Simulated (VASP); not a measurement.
# Zr in VASP: single point with PBEsol+D3(BJ)

Aim: the single point of Zr with PBEsol+D3(BJ).

All numbers are computed with VASP 6.6.1; they aren't measurements. Logs are shortened: lines on timing, memory, paths and dates and some standing lists are left out, and cuts for length are marked.

## 1. The cell of the first run

The cell holds a slab with vacuum, 3 atoms: a = 3.117 Å, b = 3.117 Å, c = 25.049 Å, α = 90.00°, β = 90.00°, γ = 120.00°.

## 2. Single point, PBEsol+D3(BJ)

Contents of INCAR:

```
PREC = Accurate
ENCUT = 400
EDIFF = 1E-6
ISMEAR = 1
SIGMA = 0.1
LREAL = F
LASPH = T
NELM = 120
ALGO = Normal
ISIF = 2
LWAVE = F
LCHARG = T
LDIPOL = T
IDIPOL = 3
DIPOL = 0.5 0.5 0.378
GGA = PS
IVDW = 12
LELF = T
LVHAR = T
LVACPOTAV = T
NBANDS = 25
GGA_COMPAT = F
NELMDL = -8
```

Contents of KPOINTS:

```
regular mesh
0
Gamma
  12 12 1
```

Contents of POSCAR:

```
Zr
1.0
    3.1167683036      0.0000000000      0.0000000000
   -1.5583841518      2.6992005287      0.0000000000
    0.0000000000      0.0000000000     25.0491205147
Zr
3
Direct
    0.3333333333      0.6666666667      0.2794509291
    0.6666666667      0.3333333333      0.3762454105
    0.3333333333      0.6666666667      0.4790601144
```

Potentials or basis: VASP PAW PBE potentials, release 64 (Zr_sv).

Started as:

```
cat potpaw_PBE.64/Zr_sv/POTCAR > POTCAR
mpirun -np 1 vasp_std > vasp.out
```

OUTCAR:

```text
PREC = Accurate
   ENCUT = 400
   EDIFF = 1E-6
   ISMEAR = 1
   LREAL = F
   LASPH = T
   NELM = 120
   ISIF = 2
   GGA = PS
   IVDW = 12
   NELMDL = -8
 IVDW          = 12

 ion  position               nearest neighbor table
   1  0.333  0.667  0.279-   2 3.02   2 3.02   2 3.02
   2  0.667  0.333  0.376-   1 3.02   1 3.02   1 3.02   3 3.14   3 3.14   3 3.14
   3  0.333  0.667  0.479-   2 3.14   2 3.14   2 3.14

  LATTYP: Found a hexagonal cell.
 ALAT       =     3.1167683036
 C/A-ratio  =     8.0368888781

  Lattice vectors:

 A1 = (   3.1167683036,   0.0000000000,   0.0000000000)
 A2 = (  -1.5583841518,   2.6992005287,   0.0000000000)
 A3 = (   0.0000000000,   0.0000000000,  25.0491205147)

Analysis of symmetry for initial positions (statically):
=====================================================================
 Subroutine PRICEL returns:
 Original cell was already a primitive cell.

 Routine SETGRP: Setting up the symmetry group for a
 hexagonal supercell.

 Subroutine GETGRP returns: Found  6 space group operations
 (whereof  6 operations were pure point group operations)
 out of a pool of 24 trial point group operations.

The static configuration has the point symmetry C_3v.

Analysis of symmetry for dynamics (positions and initial velocities):
=====================================================================
 Subroutine PRICEL returns:
 Original cell was already a primitive cell.

 Routine SETGRP: Setting up the symmetry group for a
 hexagonal supercell.

 Subroutine GETGRP returns: Found  6 space group operations
 (whereof  6 operations were pure point group operations)
 out of a pool of 24 trial point group operations.

The dynamic configuration has the point symmetry C_3v.

 Subroutine INISYM returns: Found  6 space group operations
 (whereof  6 operations are pure point group operations),
 and found     1 'primitive' translations

----------------------------------------------------------------------------------------

                                     Primitive cell

  volume of cell :     210.7328

  direct lattice vectors                    reciprocal lattice vectors
     3.116768304  0.000000000  0.000000000     0.320845152  0.185240035  0.000000000
    -1.558384152  2.699200529  0.000000000     0.000000000  0.370480070  0.000000000
[... 75 lines left out ...]
   ISPIN  =      1    spin polarized calculation?
   LNONCOLLINEAR =      F non collinear calculations
   LSORBIT =      F    spin-orbit coupling
   LASPH  =      T    aspherical Exc in radial PAW
   ENCUT  =  400.0 eV  29.40 Ry    5.42 a.u.   5.08  5.08 40.85*2*pi/ulx,y,z
   NELM   =    120;   NELMIN=  2; NELMDL= -8     # of ELM steps
   EDIFF  = 0.1E-05   stopping-criterion for ELM
   LREAL  =      F    real-space projection
[... 7 lines left out ...]
   TEBEG  =    0.0;   TEEND  =   0.0 temperature during run
   PSTRESS=    0.0 pullay stress
   NELECT =      36.0000    total number of electrons
   NUPDOWN=      -1.0000    fix difference up-down
   EMIN   =  10.00;   EMAX   =-10.00  energy-range for DOS
   EFERMI =   0.00;   METHOD = LEGACY
   ISMEAR =     1;   SIGMA  =   0.10  broadening in eV -4-tet -1-fermi 0-gaus
   EFERMI_NEDOS =   21; number of points for ismear=-14 and -15
   IALGO  =     38    algorithm
   IMIX   =      4    mixing-type and parameters
     AMIX     =   0.40;   BMIX     =  1.00
     AMIX_MAG =   1.60;   BMIX_MAG =  1.00
  volume/ion in A,a.u.               =      70.24       474.03
  Fermi-wavevector in a.u.,A,eV,Ry     =   0.908375  1.716579 11.226770  0.825144
  Thomas-Fermi vector in A             =   2.032293
   LORBIT       =      0    0 simple, 1 ext, 2 COOP (PROOUT), +10 PAW based schemes
   GGA     = PS    functional components
   LHFCALC =     F    Hartree Fock is set to
   AEXX    =    0.0000 exact exchange contribution
   IVDW    =    12    specifies the selected vdW correction
   LEPSILON=     F    determine dielectric tensor
   LRPA    =     F    only Hartree local field effects (RPA)
 non-spin polarized calculation
 Methfessel and Paxton  Order N= 1 SIGMA  =   0.10
  energy-cutoff  :      400.00
  volume of cell :      210.73
 maximum number of plane-waves:      3865
   NGX = 11   NGY = 11   NGZ = 81

 dipolmoment           0.000000      0.000000      0.007883 electrons x Angstroem

 number of electron      36.0000001 magnetization

 dipolmoment           0.000000      0.000000     -0.007266 electrons x Angstroem

 Free energy of the ion-electron system (eV)
  ---------------------------------------------------
  ext. energy  EPLUGINS =         0.00000000
  ---------------------------------------------------
  free energy    TOTEN  =       -25.35222126 eV

  energy without entropy =      -25.34832381  energy(sigma->0) =      -25.35092211

 E-fermi :   0.0277     XC(G=0):  -4.3604

 val. band max:        0.0144169067   @ k =   0.4167   0.0000   0.0000
 cond. band min:       0.0459814017   @ k =   0.0833   0.0000   0.0000
 fundamental gap:      0.0315644951
 Fermi energy:         0.0276528605

 k-point     1 :       0.0000    0.0000    0.0000
  band No.  band energies     occupation
      1     -48.5471      2.00000
      2     -48.5189      2.00000
      3     -48.0793      2.00000
      4     -26.9764      2.00000
      5     -26.6658      2.00000
      6     -26.0881      2.00000
[... 521 lines left out ...]
     24       3.7394      0.00000
     25       3.8169      0.00000

------------------------ aborting loop because EDIFF is reached ----------------------------------------

 Edisp (eV)   -1.17159

 E8    (eV) :    -0.8841

  FORCE on cell =-STRESS in cart. coord.  units (eV):
  Direction    XX          YY          ZZ          XY          YZ          ZX
  --------------------------------------------------------------------------------------
  -------------------------------------------------------------------------------------
  Total      -1.55483    -1.55483    -0.07833     0.00000     0.00000     0.00000
  in kB     -11.82118   -11.82118    -0.59556     0.00000     0.00000     0.00000
  external pressure =       -8.08 kB  Pullay stress =        0.00 kB

 VOLUME and BASIS-vectors are now :
 -----------------------------------------------------------------------------
  energy-cutoff  :      400.00
  volume of cell :      210.73
      direct lattice vectors                 reciprocal lattice vectors
     3.116768304  0.000000000  0.000000000     0.320845152  0.185240035  0.000000000
    -1.558384152  2.699200529  0.000000000     0.000000000  0.370480070  0.000000000
     0.000000000  0.000000000 25.049120515     0.000000000  0.000000000  0.039921561

 POSITION                                       TOTAL-FORCE (eV/Angst)
 -----------------------------------------------------------------------------------
     -0.00000      1.79947      7.00000         0.000000      0.000000     -0.245805
      1.55838      0.89973      9.42462        -0.000000      0.000000      0.456215
     -0.00000      1.79947     12.00003         0.000000     -0.000000     -0.210410
 -----------------------------------------------------------------------------------
    total drift:                                0.000000     -0.000000      0.000039

  FREE ENERGIE OF THE ION-ELECTRON SYSTEM (eV)
  ---------------------------------------------------
  free  energy   TOTEN  =       -26.5238097358 eV

  energy  without entropy=      -26.5199122818  energy(sigma->0) =      -26.52251058

 vacuum level on the upper side and lower side of the slab         4.303         4.460
```

OSZICAR:

```text
N       E                     dE             d eps       ncg     rms          rms(c)
DAV:   1     0.269933991147E+03    0.26993E+03   -0.17417E+04  1262   0.102E+03
DAV:   2     0.317853932638E-01   -0.26990E+03   -0.26325E+03  1191   0.323E+02
DAV:   3    -0.266920088900E+02   -0.26724E+02   -0.26312E+02  1774   0.638E+01
DAV:   4    -0.281498428001E+02   -0.14578E+01   -0.14500E+01  1376   0.185E+01
[... 20 lines left out ...]
DAV:  25    -0.253522091232E+02   -0.73288E-04   -0.67113E-06   862   0.818E-03    0.127E-03
DAV:  26    -0.253522159700E+02   -0.68468E-05   -0.75001E-07   910   0.276E-03    0.919E-04
DAV:  27    -0.253522198378E+02   -0.38677E-05   -0.25592E-07   748   0.220E-03    0.464E-04
DAV:  28    -0.253522208456E+02   -0.10078E-05   -0.53400E-08   531   0.100E-03    0.200E-04
DAV:  29    -0.253522212615E+02   -0.41589E-06   -0.18492E-08   528   0.476E-04
   1 F= -.26523810E+02 E0= -.26522511E+02  d E =-.389745E-02
```

stdout:

```text
POSCAR found type information on POSCAR Zr
 POSCAR found :  1 types and       3 ions
 scaLAPACK will be used
 -----------------------------------------------------------------------------
|                                                                             |
[... 23 lines left out ...]
|     field-free region was found. Please increase the size of  your cell     |
|     in the dimension of the dipole correction to obtain accurate            |
|     workfunction values.                                                    |
|                                                                             |
 -----------------------------------------------------------------------------
```

It took 2.3 min on 1 thread of Intel Xeon 8481C, shared host; peak memory 0.27 GiB.

Results:

```
Free energy                : -26.5238 eV
Largest force              : 0.456 eV/Å
Band gap on the k mesh     : zero (bands 18 and 19 overlap by 0.99 eV)
Dispersion energy per atom : -0.391 eV
```

Forces in eV/Å, atoms in the order of the input:
```
Zr   0.000  0.000 -0.246
Zr   0.000  0.000  0.456
Zr   0.000  0.000 -0.210
```

Caveat: the PAW data sets were made with another functional, which shifts forces and pressure a little.

The gap in the log of VASP goes by the Fermi energy; the results here count the filled bands.